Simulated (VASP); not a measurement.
# Ag27Br26 (a cell with a defect) in VASP: further runs, part 2 of 2

VASP 6.6.1. Earlier steps stand in the parts before.

## Step 3: Electric field gradients, revPBE

Input file INCAR:

```
SYSTEM = Ag27Br26
ALGO = Normal
EDIFF = 1E-8
ENCUT = 520
GGA = RE
ISIF = 2
ISMEAR = -1
ISYM = 0
LASPH = .True.
LCHARG = .False.
LEFG = .True.
LREAL = Auto
LUSENCCL = .False.
LWAVE = .False.
NBANDS = 272
NELECT = 478.0
NELM = 60
PREC = Accurate
SIGMA = 0.01
```

Input file KPOINTS:

```
k-points
0
Gamma
  2 2 2
  0 0 0
```

Input file POSCAR:

```
Ag27Br26
1.0
    0.0000000000      8.6104500000      8.6104500000
    8.6104500000      0.0000000000      8.6104500000
    8.6104500000      8.6104500000      0.0000000000
Ag Br
27 26
Direct
    0.0000000000      0.0000000000      0.0000000000
    0.0000000000      0.0000000000      0.3333333333
    0.0000000000      0.0000000000      0.6666666667
    0.0000000000      0.3333333333      0.0000000000
    0.0000000000      0.3333333333      0.3333333333
    0.0000000000      0.3333333333      0.6666666667
    0.0000000000      0.6666666667      0.0000000000
    0.0000000000      0.6666666667      0.3333333333
    0.0000000000      0.6666666667      0.6666666667
    0.3333333333      0.0000000000      0.0000000000
    0.3333333333      0.0000000000      0.3333333333
    0.3333333333      0.0000000000      0.6666666667
    0.3333333333      0.3333333333      0.0000000000
    0.3333333333      0.3333333333      0.3333333333
    0.3333333333      0.3333333333      0.6666666667
    0.3333333333      0.6666666667      0.0000000000
    0.3333333333      0.6666666667      0.3333333333
    0.3333333333      0.6666666667      0.6666666667
    0.6666666667      0.0000000000      0.0000000000
    0.6666666667      0.0000000000      0.3333333333
    0.6666666667      0.0000000000      0.6666666667
    0.6666666667      0.3333333333      0.0000000000
    0.6666666667      0.3333333333      0.3333333333
    0.6666666667      0.3333333333      0.6666666667
    0.6666666667      0.6666666667      0.0000000000
    0.6666666667      0.6666666667      0.3333333333
    0.6666666667      0.6666666667      0.6666666667
    0.1666666667      0.1666666667      0.5000000000
    0.1666666667      0.1666666667      0.8333333333
    0.1666666667      0.5000000000      0.1666666667
    0.1666666667      0.5000000000      0.5000000000
    0.1666666667      0.5000000000      0.8333333333
    0.1666666667      0.8333333333      0.1666666667
    0.1666666667      0.8333333333      0.5000000000
    0.1666666667      0.8333333333      0.8333333333
    0.5000000000      0.1666666667      0.1666666667
    0.5000000000      0.1666666667      0.5000000000
    0.5000000000      0.1666666667      0.8333333333
    0.5000000000      0.5000000000      0.1666666667
    0.5000000000      0.5000000000      0.5000000000
    0.5000000000      0.5000000000      0.8333333333
    0.5000000000      0.8333333333      0.1666666667
    0.5000000000      0.8333333333      0.5000000000
    0.5000000000      0.8333333333      0.8333333333
    0.8333333333      0.1666666667      0.1666666667
    0.8333333333      0.1666666667      0.5000000000
    0.8333333333      0.1666666667      0.8333333333
    0.8333333333      0.5000000000      0.1666666667
    0.8333333333      0.5000000000      0.5000000000
    0.8333333333      0.5000000000      0.8333333333
    0.8333333333      0.8333333333      0.1666666667
    0.8333333333      0.8333333333      0.5000000000
    0.8333333333      0.8333333333      0.8333333333
```

Potentials or basis: VASP PAW PBE potentials, release 64 (Ag, Br).

On the command line:

```console
cat potpaw_PBE.64/Ag/POTCAR potpaw_PBE.64/Br/POTCAR > POTCAR
mpirun -np 1 vasp_std > vasp.out
```

OUTCAR:

```text
SYSTEM = Ag27Br26
   EDIFF = 1E-8
   ENCUT = 520
   GGA = RE
   ISIF = 2
   ISMEAR = -1
   ISYM = 0
   LASPH = .True.
   LREAL = Auto
   NELECT = 478.0
   NELM = 60
   PREC = Accurate

 ion  position               nearest neighbor table
   1  0.000  0.000  0.000-  29 2.87  33 2.87  35 2.87  45 2.87  47 2.87  51 2.87
   2  0.000  0.000  0.333-  33 2.87  45 2.87  34 2.87  46 2.87  52 2.87
   3  0.000  0.000  0.667-  35 2.87  47 2.87  28 2.87  46 2.87  34 2.87  53 2.87
   4  0.000  0.333  0.000-  29 2.87  45 2.87  32 2.87  48 2.87  50 2.87
   5  0.000  0.333  0.333-  46 2.87  48 2.87  28 2.87  30 2.87  49 2.87
   6  0.000  0.333  0.667-  28 2.87  29 2.87  47 2.87  50 2.87  49 2.87  31 2.87
   7  0.000  0.667  0.000-  35 2.87  51 2.87  30 2.87  48 2.87  32 2.87  53 2.87
   8  0.000  0.667  0.333-  30 2.87  33 2.87  51 2.87  52 2.87  31 2.87  49 2.87
   9  0.000  0.667  0.667-  53 2.87  34 2.87  32 2.87  50 2.87  52 2.87  31 2.87
  10  0.333  0.000  0.000-  29 2.87  33 2.87  38 2.87  42 2.87  44 2.87
  11  0.333  0.000  0.333-  34 2.87  42 2.87  36 2.87  28 2.87  43 2.87
  12  0.333  0.000  0.667-  28 2.87  29 2.87  35 2.87  44 2.87  43 2.87  37 2.87
  13  0.333  0.333  0.000-  32 2.87  38 2.87  36 2.87  30 2.87  41 2.87
  14  0.333  0.333  0.333-  28 2.87  30 2.87  36 2.87  31 2.87  37 2.87  39 2.87
  15  0.333  0.333  0.667-  29 2.87  31 2.87  32 2.87  37 2.87  38 2.87  40 2.87
  16  0.333  0.667  0.000-  30 2.87  33 2.87  35 2.87  44 2.87  41 2.87  39 2.87
  17  0.333  0.667  0.333-  33 2.87  31 2.87  34 2.87  39 2.87  42 2.87  40 2.87
[... 34 lines left out ...]
  52  0.833  0.833  0.500-  27 2.87  20 2.87   8 2.87   2 2.87  21 2.87   9 2.87
  53  0.833  0.833  0.833-   9 2.87  21 2.87  25 2.87  19 2.87   7 2.87   3 2.87

IMPORTANT INFORMATION: All symmetrisations will be switched off!
NOSYMM: (Re-)initialisation of all symmetry stuff for point group C_1.

----------------------------------------------------------------------------------------

                                     Primitive cell

  volume of cell :    1276.7549

  direct lattice vectors                    reciprocal lattice vectors
     0.000000000  8.610450000  8.610450000    -0.058068974  0.058068974  0.058068974
     8.610450000  0.000000000  8.610450000     0.058068974 -0.058068974  0.058068974
     8.610450000  8.610450000  0.000000000     0.058068974  0.058068974 -0.058068974

  length of vectors
    12.177015168 12.177015168 12.177015168     0.100578414  0.100578414  0.100578414

  position of ions in fractional coordinates (direct lattice)
     0.000000000  0.000000000  0.000000000
     0.000000000  0.000000000  0.333333333
     0.000000000  0.000000000  0.666666667
     0.000000000  0.333333333  0.000000000
     0.000000000  0.333333333  0.333333333
     0.000000000  0.333333333  0.666666667
[... 45 lines left out ...]
     0.833333333  0.833333333  0.500000000
     0.833333333  0.833333333  0.833333333

  ion indices of the primitive-cell ions
   primitive index   ion index
                 1           1
                 2           2
                 3           3
                 4           4
                 5           5
                 6           6
[... 45 lines left out ...]
                52          52
                53          53

[... 88 lines left out ...]
 maximum number of plane-waves:     34434
 NGX is ok and might be reduce to    96

 number of electron     477.9999976 magnetization

 Free energy of the ion-electron system (eV)
  ---------------------------------------------------
  ext. energy  EPLUGINS =         0.00000000
  ---------------------------------------------------
  free energy    TOTEN  =      -117.77669519 eV

  energy without entropy =     -117.77669519  energy(sigma->0) =     -117.77669519

 E-fermi :   3.8684     XC(G=0):  -9.5818

 val. band max:        3.5755276857   @ k =   0.5000   0.5000   0.5000
 cond. band min:       4.1245526204   @ k =   0.0000   0.0000   0.0000
 fundamental gap:      0.5490249347
 Fermi energy:         3.8684469472

 k-point     1 :       0.0000    0.0000    0.0000
  band No.  band energies     occupation
      1     -11.4797      2.00000
      2     -11.2196      2.00000
      3     -11.2196      2.00000
      4     -11.2196      2.00000
      5     -11.2175      2.00000
      6     -11.2175      2.00000
[... 2021 lines left out ...]
    250       6.8600      0.00000
    251       7.0717      0.00000
 [bands above 251 left out]

------------------------ aborting loop because EDIFF is reached ----------------------------------------

  FORCE on cell =-STRESS in cart. coord.  units (eV):
  Direction    XX          YY          ZZ          XY          YZ          ZX
  --------------------------------------------------------------------------------------
  -------------------------------------------------------------------------------------
  Total       21.0281849     21.0281842     21.0281834      0.0001748      0.0001747      0.0001747
  in kB       26.3878999     26.3878990     26.3878979      0.0002193      0.0002193      0.0002192
  external PRESSURE =      26.3878989 kB  Pullay stress =       0.0000000 kB

 VOLUME and BASIS-vectors are now :
 -----------------------------------------------------------------------------
  energy-cutoff  :      520.00
  volume of cell :     1276.75
      direct lattice vectors                 reciprocal lattice vectors
     0.000000000  8.610450000  8.610450000    -0.058068974  0.058068974  0.058068974
     8.610450000  0.000000000  8.610450000     0.058068974 -0.058068974  0.058068974
     8.610450000  8.610450000  0.000000000     0.058068974  0.058068974 -0.058068974

 POSITION                                       TOTAL-FORCE (eV/Angst)
 -----------------------------------------------------------------------------------
      0.00000      0.00000      0.00000        -0.035433     -0.035433     -0.035433
      2.87015      2.87015      0.00000        -0.000002     -0.000002     -0.009510
      5.74030      5.74030      0.00000         0.035433      0.035433     -0.035433
      2.87015      0.00000      2.87015        -0.000002     -0.009510     -0.000002
      5.74030      2.87015      2.87015         0.009510      0.000002      0.000002
      8.61045      5.74030      2.87015         0.048712     -0.048712      0.000000
[... 45 lines left out ...]
     11.48060     11.48060     14.35075        -0.000000     -0.000000      0.001479
     14.35075     14.35075     14.35075        -0.008839     -0.008839     -0.008839
 -----------------------------------------------------------------------------------
    total drift:                               -0.000000      0.000000     -0.000000

  FREE ENERGIE OF THE ION-ELECTRON SYSTEM (eV)
  ---------------------------------------------------
  free  energy   TOTEN  =      -117.7766951889 eV

  energy  without entropy=     -117.7766951889  energy(sigma->0) =     -117.77669519

 Electric field gradients (V/A^2)
---------------------------------------------------------------------
 ion       V_xx      V_yy      V_zz      V_xy      V_xz      V_yz
---------------------------------------------------------------------
   1      -0.000    -0.000     0.000     0.088     0.088     0.088
   2     -25.055   -25.055    50.109    -0.001    -0.001    -0.001
   3       0.000     0.000    -0.000     0.088    -0.090    -0.090
   4     -25.055    50.109   -25.055    -0.001    -0.001    -0.001
   5      50.109   -25.055   -25.055    -0.001    -0.001    -0.001
   6       2.263     2.263    -4.526    -1.461    -0.001    -0.001
[... 45 lines left out ...]
  52       2.427     2.427    -4.854     0.000     0.000     0.000
  53      -0.000    -0.000     0.000    -2.488    -2.488    -2.488
---------------------------------------------------------------------

 Electric field gradients after diagonalization (V/A^2)
 (convention: |V_zz| > |V_xx| > |V_yy|)
----------------------------------------------------------------------
 ion       V_xx      V_yy      V_zz     asymmetry (V_yy - V_xx)/ V_zz
----------------------------------------------------------------------
   1      -0.088    -0.088     0.176       0.000
   2     -25.056   -25.054    50.109       0.000
   3      -0.091    -0.088     0.179       0.017
   4     -25.056   -25.054    50.109       0.000
   5     -25.056   -25.054    50.109       0.000
   6       3.724     0.802    -4.526       0.646
[... 45 lines left out ...]
  52       2.427     2.427    -4.854       0.000
  53       2.488     2.488    -4.975       0.000
----------------------------------------------------------------------

           NMR quadrupolar parameters

 Cq : quadrupolar parameter    Cq=e*Q*V_zz/h
 eta: asymmetry parameters     (V_yy - V_xx)/ V_zz
 Q  : nuclear electric quadrupole moment in mb (millibarn)
----------------------------------------------------------------------
 ion       Cq(MHz)       eta       Q (mb)
----------------------------------------------------------------------
   1       0.000       0.000       1.000
   2       0.121       0.000       1.000
   3       0.000       0.017       1.000
   4       0.121       0.000       1.000
   5       0.121       0.000       1.000
   6      -0.011       0.646       1.000
[... 45 lines left out ...]
  52      -0.012       0.000       1.000
  53      -0.012       0.000       1.000
----------------------------------------------------------------------
```

Wall time 8.8 min (1 × NVIDIA H100 80GB with 1 thread of AMD EPYC 7R13 (Zen 3), shared host); peak memory 3.2 GiB.

What came out:

```yaml
Free_energy: -117.7767 eV
Largest_force: 0.323 eV/Å
Largest_electric_field_gradient_by_atom: Ag +0.2, +50.1, -4.5, -0.0 (each value once); Br +50.8, -5.0, -4.9 (each value once) V/Å²
```

Forces in eV/Å, atoms in the order of the input:
```
Ag  -0.035 -0.035 -0.035
Ag   0.000  0.000 -0.010
Ag   0.035  0.035 -0.035
Ag   0.000 -0.010  0.000
Ag   0.010  0.000  0.000
Ag   0.049 -0.049  0.000
Ag   0.035 -0.035  0.035
Ag   0.049  0.000 -0.049
Ag   0.000 -0.049 -0.049
Ag  -0.010  0.000  0.000
Ag   0.000  0.010  0.000
Ag  -0.049  0.049  0.000
Ag   0.000  0.000  0.010
Ag   0.035  0.035  0.035
Ag  -0.035 -0.035  0.035
Ag  -0.049  0.000  0.049
Ag  -0.035  0.035 -0.035
Ag   0.000  0.049  0.049
Ag  -0.035  0.035  0.035
Ag   0.000  0.049 -0.049
Ag  -0.049  0.000 -0.049
Ag   0.000 -0.049  0.049
Ag   0.035 -0.035 -0.035
Ag   0.049  0.000  0.049
Ag  -0.049 -0.049  0.000
Ag   0.049  0.049  0.000
Ag   0.000  0.000  0.000
Br  -0.228 -0.228  0.000
Br   0.228  0.228  0.000
Br  -0.228  0.000 -0.228
Br   0.009 -0.009 -0.009
Br   0.000  0.228 -0.228
Br   0.228  0.000  0.228
Br   0.000 -0.228  0.228
Br  -0.009  0.009  0.009
Br   0.000 -0.228 -0.228
Br  -0.009  0.009 -0.009
Br   0.228  0.000 -0.228
Br  -0.009 -0.009  0.009
Br   0.009  0.009  0.009
Br   0.000  0.000 -0.001
Br   0.228 -0.228  0.000
Br   0.000 -0.001  0.000
Br   0.001  0.000  0.000
Br   0.000  0.228  0.228
Br  -0.228  0.000  0.228
Br   0.009 -0.009  0.009
Br  -0.228  0.228  0.000
Br  -0.001  0.000  0.000
Br   0.000  0.001  0.000
Br   0.009  0.009 -0.009
Br   0.000  0.000  0.001
Br  -0.009 -0.009 -0.009
```

Electric field gradients, principal values (V/Å²):
| atom | least | middle | greatest (by size) |
| --- | --- | --- | --- |
| 1 Ag | -0.088 | -0.088 | 0.176 |
| 2 Ag | -25.054 | -25.056 | 50.109 |
| 3 Ag | -0.088 | -0.091 | 0.179 |
| 4 Ag | -25.054 | -25.056 | 50.109 |
| 5 Ag | -25.054 | -25.056 | 50.109 |
| 6 Ag | 0.802 | 3.724 | -4.526 |
| 7 Ag | -0.088 | -0.091 | 0.179 |
| 8 Ag | 0.802 | 3.724 | -4.526 |
| 9 Ag | 0.804 | 3.722 | -4.526 |
| 10 Ag | -25.054 | -25.056 | 50.109 |
| 11 Ag | -25.054 | -25.056 | 50.109 |
| 12 Ag | 0.802 | 3.724 | -4.526 |
| 13 Ag | -25.054 | -25.056 | 50.109 |
| 14 Ag | -0.088 | -0.088 | 0.176 |
| 15 Ag | -0.088 | -0.091 | 0.179 |
| 16 Ag | 0.802 | 3.724 | -4.526 |
| 17 Ag | -0.088 | -0.091 | 0.179 |
| 18 Ag | 0.804 | 3.722 | -4.526 |
| 19 Ag | -0.088 | -0.091 | 0.179 |
| 20 Ag | 0.802 | 3.724 | -4.526 |
| 21 Ag | 0.804 | 3.722 | -4.526 |
| 22 Ag | 0.802 | 3.724 | -4.526 |
| 23 Ag | -0.088 | -0.091 | 0.179 |
| 24 Ag | 0.804 | 3.722 | -4.526 |
| 25 Ag | 0.804 | 3.722 | -4.526 |
| 26 Ag | 0.804 | 3.722 | -4.526 |
| 27 Ag | 0.001 | 0.001 | -0.002 |
| 28 Br | -21.454 | -29.299 | 50.752 |
| 29 Br | -21.454 | -29.299 | 50.752 |
| 30 Br | -21.454 | -29.299 | 50.752 |
| 31 Br | 2.488 | 2.488 | -4.976 |
| 32 Br | -21.454 | -29.299 | 50.752 |
| 33 Br | -21.454 | -29.299 | 50.752 |
| 34 Br | -21.454 | -29.299 | 50.752 |
| 35 Br | 2.488 | 2.488 | -4.976 |
| 36 Br | -21.454 | -29.299 | 50.752 |
| 37 Br | 2.488 | 2.488 | -4.976 |
| 38 Br | -21.454 | -29.299 | 50.752 |
| 39 Br | 2.488 | 2.488 | -4.976 |
| 40 Br | 2.488 | 2.488 | -4.975 |
| 41 Br | 2.427 | 2.427 | -4.854 |
| 42 Br | -21.454 | -29.299 | 50.752 |
| 43 Br | 2.427 | 2.427 | -4.854 |
| 44 Br | 2.427 | 2.427 | -4.854 |
| 45 Br | -21.454 | -29.299 | 50.752 |
| 46 Br | -21.454 | -29.299 | 50.752 |
| 47 Br | 2.488 | 2.488 | -4.976 |
| 48 Br | -21.454 | -29.299 | 50.752 |
| 49 Br | 2.427 | 2.427 | -4.854 |
| 50 Br | 2.427 | 2.427 | -4.854 |
| 51 Br | 2.488 | 2.488 | -4.976 |
| 52 Br | 2.427 | 2.427 | -4.854 |
| 53 Br | 2.488 | 2.488 | -4.975 |

Caveat: the cell carries a net charge on a neutralising background, which shifts energy and pressure; the cell is charged against a uniform background, so pressure and absolute levels hang on convention; without QUAD_EFG the Cq values of the log hold for a quadrupole moment of 1 mb, not for the nuclei; the PAW data sets were made with another functional, which shifts forces and pressure a little.
